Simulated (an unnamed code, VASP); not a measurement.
One calculation of Al3Ru2, two programs

```xyz
10
Lattice="6.4537 0.0000 0.0000 -3.2269 5.5891 0.0000 0.0000 0.0000 4.4564" Properties=species:S:1:pos:R:3 pbc="T T T"
Al    2.3737    0.4809    1.1141
Al    0.7704    2.2962    3.3423
Al    4.8504    1.8152    1.1141
Al    0.8531    5.1082    3.3423
Al    2.4565    3.2929    1.1141
Al   -1.6235    3.7738    3.3423
Ru    0.0000    0.0000    0.0000
Ru    0.0000    0.0000    2.2282
Ru    0.0000    3.7261    1.1141
Ru    3.2269    1.8630    3.3423
```

Change from the starting cell: species swapped into the Er3Ru2 type (P6_3/m, No. 176).

Alike in both runs: task single point; functional PBE; k mesh 3 × 3 × 4; occupations gaussian, width 0.1 eV; collinear spin.

|  | VASP | unnamed code |
| --- | --- | --- |
| version | VASP 6.6.1 | unnamed code |
| potentials or method | VASP PAW PBE potentials, release 64 (Al, Ru_pv), cutoff 520 eV | scalar-relativistic, plane waves, PAW |
| valence electrons in the cell | 74 | 82 |

|  | VASP | unnamed code | unnamed code less VASP |
| --- | --- | --- | --- |
| gap on the k mesh at the Fermi level (eV) | none | none | - |
| pressure (GPa) | 0.4 | 0.3 | -0.04 |
| traceless stress, the component that is largest in VASP (GPa) | 0.59 | 0.42 | -0.175 |
| rms of the force components (eV/Å) | 0.034 | 0.034 | +0.0004 |
| net moment per atom (μB) | 0.00 | 0.00 | 0.000 |

Atom by atom the forces differ by 0.002 eV/Å (rms over components). A gap of «none» marks a metal or a gap that the smearing closes. With one functional, cell and mesh, what is left measures potentials, basis and numerics. VASP's potentials hold 74 valence electrons a cell and the unnamed code's 82, so a difference there can come from the potentials and not from the codes. The unnamed code's warnings: seeded moment not kept.

The k mesh is coarse, so the values compare programs but aren't converged.

Time and hardware:

- unnamed code: 33 s of wall time on 1 thread of an Intel Xeon at 2.5 GHz (Skylake/Cascade Lake), started by `dft run input.yaml --threads 1 --pin off --max-ram 2560MiB --backend cpu --events-out ev --progress --plain --runs-dir out`.

Each run was timed once on a host shared with other jobs, which can slow it. A run may also have computed things that aren't shown. The unnamed code was a development build. These times show the scale of the cost.
